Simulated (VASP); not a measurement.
# K3SiO (Pm-3m) in VASP: single point with PBE

Aim: the single point of K3SiO with PBE.

Everything below comes from runs of VASP 6.6.1. Logs are shortened: lines on timing, memory, paths and dates and some standing lists are left out, and cuts for length are marked.

## Step 1: The cell of the first run

The structure is cubic, space group Pm-3m (No. 221). Conventional cell: a = 5.378 Å, b = 5.378 Å, c = 5.378 Å, α = 90.00°, β = 90.00°, γ = 90.00°. Within 5.0 Å of Si (site symmetry m-3m) lie 12 K at 3.80 Å and 8 O at 4.66 Å. Within 3.5 Å of O (site symmetry m-3m) lie 6 K at 2.69 Å. K (site symmetry 4/mmm) has 2 O at 2.69 Å within 3.5 Å.

## Step 2: Single point, PBE

The input, INCAR:

```
SYSTEM = K3SiO
PREC     = Accurate       ! precision mode
ENCUT    = 600            ! plane-wave cutoff, eV
EDIFF    = 1E-6           ! SCF threshold, eV
ISMEAR   = -1             ! smearing method
SIGMA    = 0.1            ! smearing width, eV
LREAL    = .FALSE.        ! projectors in reciprocal space
LASPH    = .TRUE.         ! aspherical terms in the spheres
NELM     = 120            ! most SCF steps
ALGO     = Normal         ! electronic algorithm
ISIF     = 2              ! what is computed and relaxed
LWAVE    = .FALSE.        ! write WAVECAR
LCHARG   = .FALSE.        ! write CHGCAR
GGA      = PE             ! functional
NBANDS   = 26             ! bands
GGA_COMPAT= .FALSE.
```

The input, KPOINTS:

```
regular mesh
0
G
  4 4 4
  0 0 0
```

The input, POSCAR:

```
K3SiO
1.0
    5.3775847536      0.0000000000      0.0000000000
    0.0000000000      5.3775847536      0.0000000000
    0.0000000000      0.0000000000      5.3775847536
Si O K
1 1 3
Direct
    0.0000000000      0.0000000000      0.0000000000
    0.5000000000      0.5000000000      0.5000000000
    0.5000000000      0.5000000000      0.0000000000
    0.0000000000      0.5000000000      0.5000000000
    0.5000000000      0.0000000000      0.5000000000
```

Potentials or basis: VASP PAW PBE potentials, release 64 (Si, O, K_sv).

Started as:

```
cat potpaw_PBE.64/Si/POTCAR potpaw_PBE.64/O/POTCAR potpaw_PBE.64/K_sv/POTCAR > POTCAR
mpirun -np 1 vasp_std > vasp.out
```

OUTCAR:

```text
SYSTEM = K3SiO
   PREC = Accurate
   ENCUT = 600
   EDIFF = 1E-6
   ISMEAR = -1
   LREAL = .FALSE.
   LASPH = .TRUE.
   NELM = 120
   ISIF = 2
   GGA = PE

 ion  position               nearest neighbor table
   1  0.000  0.000  0.000-
   2  0.500  0.500  0.500-   3 2.69   4 2.69   5 2.69   3 2.69   5 2.69   4 2.69
   3  0.500  0.500  0.000-   2 2.69   2 2.69   5 3.80   4 3.80   4 3.80   5 3.80   5 3.80   5 3.80
                             4 3.80   4 3.80
   4  0.000  0.500  0.500-   2 2.69   2 2.69   5 3.80   3 3.80   5 3.80   3 3.80   3 3.80   5 3.80
                             3 3.80   5 3.80
   5  0.500  0.000  0.500-   2 2.69   2 2.69   4 3.80   3 3.80   3 3.80   3 3.80   4 3.80   3 3.80
                             4 3.80   4 3.80

  LATTYP: Found a simple cubic cell.
 ALAT       =     5.3775847536

  Lattice vectors:

 A1 = (   5.3775847536,   0.0000000000,   0.0000000000)
 A2 = (   0.0000000000,   5.3775847536,   0.0000000000)
 A3 = (   0.0000000000,   0.0000000000,   5.3775847536)

Analysis of symmetry for initial positions (statically):
=====================================================================
 Subroutine PRICEL returns:
 Original cell was already a primitive cell.

 Routine SETGRP: Setting up the symmetry group for a
 simple cubic supercell.

 Subroutine GETGRP returns: Found 48 space group operations
 (whereof 48 operations were pure point group operations)
 out of a pool of 48 trial point group operations.

The static configuration has the point symmetry O_h .

Analysis of symmetry for dynamics (positions and initial velocities):
=====================================================================
 Subroutine PRICEL returns:
 Original cell was already a primitive cell.

 Routine SETGRP: Setting up the symmetry group for a
 simple cubic supercell.

 Subroutine GETGRP returns: Found 48 space group operations
 (whereof 48 operations were pure point group operations)
 out of a pool of 48 trial point group operations.

The dynamic configuration has the point symmetry O_h .

 Subroutine INISYM returns: Found 48 space group operations
 (whereof 48 operations are pure point group operations),
 and found     1 'primitive' translations

----------------------------------------------------------------------------------------

                                     Primitive cell

  volume of cell :     155.5112

  direct lattice vectors                    reciprocal lattice vectors
     5.377584754  0.000000000  0.000000000     0.185957088  0.000000000  0.000000000
     0.000000000  5.377584754  0.000000000     0.000000000  0.185957088  0.000000000
     0.000000000  0.000000000  5.377584754     0.000000000  0.000000000  0.185957088

  length of vectors
     5.377584754  5.377584754  5.377584754     0.185957088  0.185957088  0.185957088

  position of ions in fractional coordinates (direct lattice)
     0.000000000  0.000000000  0.000000000
     0.500000000  0.500000000  0.500000000
     0.500000000  0.500000000  0.000000000
     0.000000000  0.500000000  0.500000000
     0.500000000  0.000000000  0.500000000

  ion indices of the primitive-cell ions
   primitive index   ion index
                 1           1
                 2           2
                 3           3
                 4           4
                 5           5

----------------------------------------------------------------------------------------

 KPOINTS: regular mesh

Automatic generation of k-mesh.
 Grid dimensions read from file:
 generate k-points for:    4    4    4

 Generating k-lattice:

  Cartesian coordinates                     Fractional coordinates (reciprocal lattice)
     0.046489272  0.000000000  0.000000000     0.250000000  0.000000000  0.000000000
     0.000000000  0.046489272  0.000000000     0.000000000  0.250000000  0.000000000
     0.000000000  0.000000000  0.046489272     0.000000000  0.000000000  0.250000000

  Length of vectors
     0.046489272  0.046489272  0.046489272

  Shift w.r.t. Gamma in fractional coordinates (k-lattice)
     0.000000000  0.000000000  0.000000000

 Subroutine IBZKPT returns following result:
 ===========================================

 Found     10 irreducible k-points:

 Following reciprocal coordinates:
            Coordinates               Weight
  0.000000  0.000000  0.000000      1.000000
  0.250000  0.000000  0.000000      6.000000
  0.500000  0.000000  0.000000      3.000000
  0.250000  0.250000  0.000000     12.000000
  0.500000  0.250000  0.000000     12.000000
  0.500000  0.500000  0.000000      3.000000
  0.250000  0.250000  0.250000      8.000000
  0.500000  0.250000  0.250000     12.000000
  0.500000  0.500000  0.250000      6.000000
  0.500000  0.500000  0.500000      1.000000
   k-points           NKPTS =     10   k-points in BZ     NKDIM =     10   number of bands    NBANDS=     26
   number of dos      NEDOS =    301   number of ions     NIONS =      5
   total plane-waves  NPLWV = 110592
   dimension x,y,z NGX =    48 NGY =   48 NGZ =   48
   dimension x,y,z NGXF=    96 NGYF=   96 NGZF=   96
   ions per type =               1   1   3
   NGX,Y,Z   is equivalent  to a cutoff of  14.84, 14.84, 14.84 a.u.
   NGXF,Y,Z  is equivalent  to a cutoff of  29.68, 29.68, 29.68 a.u.
 SYSTEM =  K3SiO
   PREC   = accura    normal or accurate (medium, high low for compatibility)
   ISTART =      0    job   : 0-new  1-cont  2-samecut
   ICHARG =      2    charge: 1-file 2-atom 10-const
   ISPIN  =      1    spin polarized calculation?
   LNONCOLLINEAR =      F non collinear calculations
   LSORBIT =      F    spin-orbit coupling
   LASPH  =      T    aspherical Exc in radial PAW
   ENCUT  =  600.0 eV  44.10 Ry    6.64 a.u.  10.74 10.74 10.74*2*pi/ulx,y,z
   NELM   =    120;   NELMIN=  2; NELMDL= -5     # of ELM steps
   EDIFF  = 0.1E-05   stopping-criterion for ELM
   LREAL  =      F    real-space projection
   EDIFFG = 0.1E-04   stopping-criterion for IOM
   NSW    =      0    number of steps for IOM
   IBRION =     -1    ionic relax: 0-MD 1-quasi-New 2-CG
   NFREE  =      0    steps in history (QN), initial steepest desc. (CG)
   ISIF   =      2    stress and relaxation
   ISYM   =      2    0-nonsym 1-usesym 2-fastsym
   POTIM  = 0.5000    time-step for ionic-motion
   TEBEG  =    0.0;   TEEND  =   0.0 temperature during run
   PSTRESS=    0.0 pullay stress
   NELECT =      37.0000    total number of electrons
   NUPDOWN=      -1.0000    fix difference up-down
   EMIN   =  10.00;   EMAX   =-10.00  energy-range for DOS
   EFERMI =   0.00;   METHOD = LEGACY
   ISMEAR =    -1;   SIGMA  =   0.10  broadening in eV -4-tet -1-fermi 0-gaus
   EFERMI_NEDOS =   21; number of points for ismear=-14 and -15
   IALGO  =     38    algorithm
   IMIX   =      4    mixing-type and parameters
     AMIX     =   0.40;   BMIX     =  1.00
     AMIX_MAG =   1.60;   BMIX_MAG =  1.00
  volume/ion in A,a.u.               =      31.10       209.89
  Fermi-wavevector in a.u.,A,eV,Ry     =   1.014429  1.916992 14.001284  1.029065
  Thomas-Fermi vector in A             =   2.147656
   LORBIT       =      0    0 simple, 1 ext, 2 COOP (PROOUT), +10 PAW based schemes
   GGA     = PE    functional components
   LHFCALC =     F    Hartree Fock is set to
   AEXX    =    0.0000 exact exchange contribution
   IVDW    =     0    specifies the selected vdW correction
   LEPSILON=     F    determine dielectric tensor
   LRPA    =     F    only Hartree local field effects (RPA)
 non-spin polarized calculation
  energy-cutoff  :      600.00
  volume of cell :      155.51
 maximum number of plane-waves:      5232
 NGX is ok and might be reduce to    48

 number of electron      36.9999995 magnetization

 Free energy of the ion-electron system (eV)
  ---------------------------------------------------
  ext. energy  EPLUGINS =         0.00000000
  ---------------------------------------------------
  free energy    TOTEN  =       -14.33007252 eV

  energy without entropy =      -14.05619614  energy(sigma->0) =      -14.19313433

 E-fermi :   0.1927     XC(G=0):  -7.5767

 val. band max:        0.1840108474   @ k =   0.5000   0.2500   0.0000
 cond. band min:       0.2198921298   @ k =   0.5000   0.5000   0.2500
 fundamental gap:      0.0358812824
 Fermi energy:         0.1927482054

 k-point     1 :       0.0000    0.0000    0.0000
  band No.  band energies     occupation
      1     -29.3817      2.00000
      2     -29.3173      2.00000
      3     -29.3173      2.00000
      4     -14.6246      2.00000
      5     -13.0715      2.00000
      6     -13.0715      2.00000
[... 18 lines left out ...]
     25       4.9227      0.00000
     26       4.9227      0.00000

 k-point     2 :       0.2500    0.0000    0.0000
  band No.  band energies     occupation
      1     -29.3734      2.00000
      2     -29.3252      2.00000
      3     -29.3172      2.00000
      4     -14.7297      2.00000
      5     -13.0450      2.00000
      6     -13.0450      2.00000
[... 18 lines left out ...]
     25       5.3880      0.00000
     26       5.3880      0.00000

 k-point     3 :       0.5000    0.0000    0.0000
  band No.  band energies     occupation
      1     -29.3601      2.00000
      2     -29.3380      2.00000
      3     -29.3171      2.00000
      4     -14.8215      2.00000
      5     -13.0117      2.00000
      6     -13.0047      2.00000
[... 18 lines left out ...]
     25       6.0062      0.00000
     26       6.1656      0.00000

 k-point     4 :       0.2500    0.2500    0.0000
  band No.  band energies     occupation
      1     -29.3659      2.00000
      2     -29.3275      2.00000
      3     -29.3217      2.00000
      4     -14.8276      2.00000
      5     -13.0601      2.00000
      6     -13.0200      2.00000
[... 18 lines left out ...]
     25       5.6027      0.00000
     26       5.9097      0.00000

 k-point     5 :       0.5000    0.2500    0.0000
  band No.  band energies     occupation
      1     -29.3536      2.00000
      2     -29.3378      2.00000
      3     -29.3231      2.00000
      4     -14.9143      2.00000
      5     -13.0788      2.00000
      6     -12.9815      2.00000
[... 18 lines left out ...]
     25       5.7646      0.00000
     26       6.1952      0.00000

 k-point     6 :       0.5000    0.5000    0.0000
  band No.  band energies     occupation
      1     -29.3385      2.00000
      2     -29.3377      2.00000
      3     -29.3377      2.00000
      4     -14.9975      2.00000
      5     -13.1212      2.00000
      6     -12.9676      2.00000
[... 18 lines left out ...]
     25       6.3072      0.00000
     26       6.3072      0.00000

 k-point     7 :       0.2500    0.2500    0.2500
  band No.  band energies     occupation
      1     -29.3597      2.00000
      2     -29.3274      2.00000
      3     -29.3274      2.00000
      4     -14.9198      2.00000
      5     -13.0679      2.00000
      6     -13.0358      2.00000
[... 18 lines left out ...]
     25       5.3659      0.00000
     26       5.8491      0.00000

 k-point     8 :       0.5000    0.2500    0.2500
  band No.  band energies     occupation
      1     -29.3488      2.00000
      2     -29.3377      2.00000
      3     -29.3273      2.00000
      4     -15.0024      2.00000
      5     -13.0839      2.00000
      6     -13.0602      2.00000
[... 18 lines left out ...]
     25       5.5175      0.00000
     26       6.4054      0.00000

 k-point     9 :       0.5000    0.5000    0.2500
  band No.  band energies     occupation
      1     -29.3380      2.00000
      2     -29.3376      2.00000
      3     -29.3376      2.00000
      4     -15.0819      2.00000
      5     -13.1177      2.00000
      6     -13.0688      2.00000
[... 18 lines left out ...]
     25       6.7160      0.00000
     26       6.7189      0.00000

 k-point    10 :       0.5000    0.5000    0.5000
  band No.  band energies     occupation
      1     -29.3375      2.00000
      2     -29.3375      2.00000
      3     -29.3375      2.00000
      4     -15.1588      2.00000
      5     -13.1142      2.00000
      6     -13.1142      2.00000
[... 18 lines left out ...]
     25       7.1307      0.00000
     26       7.1307      0.00000

------------------------ aborting loop because EDIFF is reached ----------------------------------------

  FORCE on cell =-STRESS in cart. coord.  units (eV):
  Direction    XX          YY          ZZ          XY          YZ          ZX
  --------------------------------------------------------------------------------------
  -------------------------------------------------------------------------------------
  Total       -0.1211767     -0.1211767     -0.1211767      0.0000000     -0.0000000     -0.0000000
  in kB       -1.2484406     -1.2484406     -1.2484406      0.0000000     -0.0000000     -0.0000000
  external PRESSURE =      -1.2484406 kB  Pullay stress =       0.0000000 kB

 VOLUME and BASIS-vectors are now :
 -----------------------------------------------------------------------------
  energy-cutoff  :      600.00
  volume of cell :      155.51
      direct lattice vectors                 reciprocal lattice vectors
     5.377584754  0.000000000  0.000000000     0.185957088  0.000000000  0.000000000
     0.000000000  5.377584754  0.000000000     0.000000000  0.185957088  0.000000000
     0.000000000  0.000000000  5.377584754     0.000000000  0.000000000  0.185957088

 POSITION                                       TOTAL-FORCE (eV/Angst)
 -----------------------------------------------------------------------------------
      0.00000      0.00000      0.00000         0.000000      0.000000      0.000000
      2.68879      2.68879      2.68879         0.000000      0.000000      0.000000
      2.68879      2.68879      0.00000         0.000000      0.000000      0.000000
      0.00000      2.68879      2.68879         0.000000      0.000000      0.000000
      2.68879      0.00000      2.68879         0.000000      0.000000      0.000000
 -----------------------------------------------------------------------------------
    total drift:                                0.000000     -0.000000     -0.000000

  FREE ENERGIE OF THE ION-ELECTRON SYSTEM (eV)
  ---------------------------------------------------
  free  energy   TOTEN  =       -14.3300725191 eV

  energy  without entropy=      -14.0561961422  energy(sigma->0) =      -14.19313433
```

Wall time 71 s (1 thread of Intel Xeon 8481C, shared host); peak memory 0.32 GiB.

Results:

* Free energy: -14.3301 eV
* Pressure: -0.1 GPa
* Band gap on the k mesh: zero (an odd number of electrons rules out a gap without spin polarisation)

The gap in the log of VASP goes by the Fermi energy; the results here count the filled bands.